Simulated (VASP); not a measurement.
Write the native input for VASP 6.6.1 that does the following.

| Item | Value |
| --- | --- |
| Task | relaxation of cell and atoms |
| Functional | PBEsol |
| Potentials or basis | VASP PAW PBE potentials, release 64 (Al) |
| Cutoff | 500 eV |
| k mesh | 18 × 18 × 18 |
| Occupations | fermi-dirac, width 0.05 eV |
| Spin | no spin polarisation |
| Target pressure | 63 GPa |
| Dipole correction | no |
| Further INCAR settings | ALGO = Normal; EDIFF = 1e-07; IBRION = 2; EDIFFG = -0.005; NSW = 32; ISIF = 3 |

The structure of Al lies in POSCAR:

```
Al
1.0
    0.0000000000      1.7836957866      1.7836957866
    1.7836957866      0.0000000000      1.7836957866
    1.7836957866      1.7836957866      0.0000000000
Al
1
Direct
    0.0000000000      0.0000000000      0.0000000000
```

One way to write it, as run:

INCAR

```
  ALGO = Normal
  EDIFF = 1E-7
  EDIFFG = -0.005
  ENCUT = 500
  GGA = PS
  GGA_COMPAT = F
  IBRION = 2
  ISIF = 3
  ISMEAR = -1
  LASPH = T
  LCHARG = F
  LREAL = F
  LWAVE = F
  NELM = 120
  NELMIN = 4
  NSW = 32
  PREC = Accurate
  PSTRESS = 630.0
  SIGMA = 0.05
```

KPOINTS

```
k-points
0
Gamma
  18 18 18
```

Potentials or basis: VASP PAW PBE potentials, release 64 (Al).

Launch:

```console
$ cat potpaw_PBE.64/Al/POTCAR > POTCAR
$ mpirun -np 1 vasp_std > vasp.out
```

It gave:

```
Relaxed volume                                             : 11.36 Å³/atom
Relaxed cell                                               : a = 2.524 Å, b = 2.524 Å, c = 2.524 Å, α = 60.00°, β = 60.00°, γ = 60.00°
Space group after relaxing (to 0.1 Å)                      : Fm-3m (No. 225)
Energy change on relaxing (the run minimises the enthalpy) : -5.4 meV/atom
Ionic steps                                                : 3
Pressure after relaxing                                    : 63.0 GPa
Band gap on the k mesh                                     : zero (an odd number of electrons rules out a gap without spin polarisation)
```

Caveat: the cell is relaxed towards a set pressure, so the run minimises the enthalpy, not the energy; the PAW data sets were made with another functional, which shifts forces and pressure a little.

Run time: 12 s on 1 thread of Intel Xeon 8481C, with other jobs on the host, peak memory 0.12 GiB.
